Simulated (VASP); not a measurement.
A run of VASP 6.6.1 is set up as follows.

INCAR

```
PREC = Accurate
ENCUT = 520
EDIFF = 1E-8
ISMEAR = -1
SIGMA = 0.02
LREAL = F
LASPH = T
NELM = 120
ALGO = Normal
ISIF = 2
LWAVE = F
LCHARG = F
GGA = PE
LEFG = T
NBANDS = 82
GGA_COMPAT = F
```

KPOINTS

```
regular mesh
0
Gamma
  3 3 3
```

The input POSCAR:

```
SiO2
1.0
    7.0900000000      0.0000000000      0.0000000000
    0.0000000000      7.2200000000      0.0000000000
    0.0000000000      0.0000000000      7.3000000000
Si O
8 16
Direct
    0.4750000000      0.4730000000      0.4680000000
    0.0250000000      0.5270000000      0.9680000000
    0.5250000000      0.9730000000      0.0320000000
    0.9750000000      0.0270000000      0.5320000000
    0.7280000000      0.7410000000      0.7340000000
    0.7720000000      0.2590000000      0.2340000000
    0.2720000000      0.2410000000      0.7660000000
    0.2280000000      0.7590000000      0.2660000000
    0.6010000000      0.6250000000      0.5980000000
    0.8990000000      0.3750000000      0.0980000000
    0.3990000000      0.1250000000      0.9020000000
    0.1010000000      0.8750000000      0.4020000000
    0.0930000000      0.1150000000      0.6890000000
    0.4070000000      0.8850000000      0.1890000000
    0.9070000000      0.6150000000      0.8110000000
    0.5930000000      0.3850000000      0.3110000000
    0.1040000000      0.6850000000      0.0960000000
    0.3960000000      0.3150000000      0.5960000000
    0.8960000000      0.1850000000      0.4040000000
    0.6040000000      0.8150000000      0.9040000000
    0.6900000000      0.0800000000      0.1290000000
    0.8100000000      0.9200000000      0.6290000000
    0.3100000000      0.5800000000      0.3710000000
    0.1900000000      0.4200000000      0.8710000000
```

Potentials or basis: VASP PAW PBE potentials, release 64 (Si, O).

Run with:

```bash
$ cat potpaw_PBE.64/Si/POTCAR potpaw_PBE.64/O/POTCAR > POTCAR
$ mpirun -np 1 vasp_std > vasp.out
```

(1) Estimate the largest force.

(2) Estimate the pressure.

(3) Predict the band gap on the k mesh.

## Answers

(1) 3.448 eV/Å.

(2) 5.3 GPa.

(3) 5.64 eV, direct.

Caveat: without QUAD_EFG the Cq values of the log hold for a quadrupole moment of 1 mb, not for the nuclei; forces of over 1 eV/Å act on the atoms, so gaps and moduli don't describe the material at rest.

Cost: the VASP run behind this (24 atoms in its input) needed 7.4 min of wall time on one MPI rank of Intel Xeon 6975P-C. The host was shared with other jobs.
